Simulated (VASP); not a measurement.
Input of a VASP 6.6.1 run:

The input INCAR:

```
SYSTEM = InAs
PREC = Accurate
ENCUT = 500
EDIFF = 1E-6
ISMEAR = 0
SIGMA = 0.15
LREAL = .FALSE.
LASPH = .TRUE.
NELM = 120
ALGO = Normal
ISIF = 2
LWAVE = .FALSE.
LCHARG = .FALSE.
GGA = PE
NBANDS = 26
GGA_COMPAT = .FALSE.
```

KPOINTS

```
regular mesh
0
G
  10 10 8
  0 0 0
```

POSCAR

```
InAs
1.0
    0.0000000000     -3.0934008791     -3.0934008791
    0.0000000000      3.0934008791     -3.0934008791
    6.1868017581      0.0000000000      0.0000000000
In As
2 2
Direct
    0.4886572510      0.5078528745      0.5000000000
   -0.0078528745      0.0113427490      0.0000000000
    0.0181030530      0.4818969470      0.2500000000
    0.5113144081     -0.0113144081      0.7500000000
```

Potentials or basis: VASP PAW PBE potentials, release 64 (In_d, As).

Launch:

```bash
$ cat potpaw_PBE.64/In_d/POTCAR potpaw_PBE.64/As/POTCAR > POTCAR
$ mpirun -np 1 vasp_std > vasp.out
```

Q: Estimate the largest force.

A: 1.212 eV/Å.

Q: What does it give for the pressure?

A: 0.5 GPa.

Q: What does it give for the band gap on the k mesh?

A: 0.13 eV.

Forces on the atoms (eV/Å):
```
In   0.069 -0.987 -0.186
In  -0.069 -0.987  0.186
As   0.000  1.212  0.000
As   0.000  0.763  0.000
```

Caveat: the cell differs from its parent crystal (atoms displaced along several vibrational modes); the smearing spreads over this small gap; semilocal functionals underestimate gaps, and a narrow one can read as zero; spin-orbit coupling is left out, which moves the levels of the heavy elements; forces of over 1 eV/Å act on the atoms, so gaps and moduli don't describe the material at rest. A k mesh can miss the band edges.

Time and hardware: the PBE single point behind this (4 atoms in its input) took 6.2 min on one MPI rank of virtual AMD Turin. The host was shared, so the time is rough.
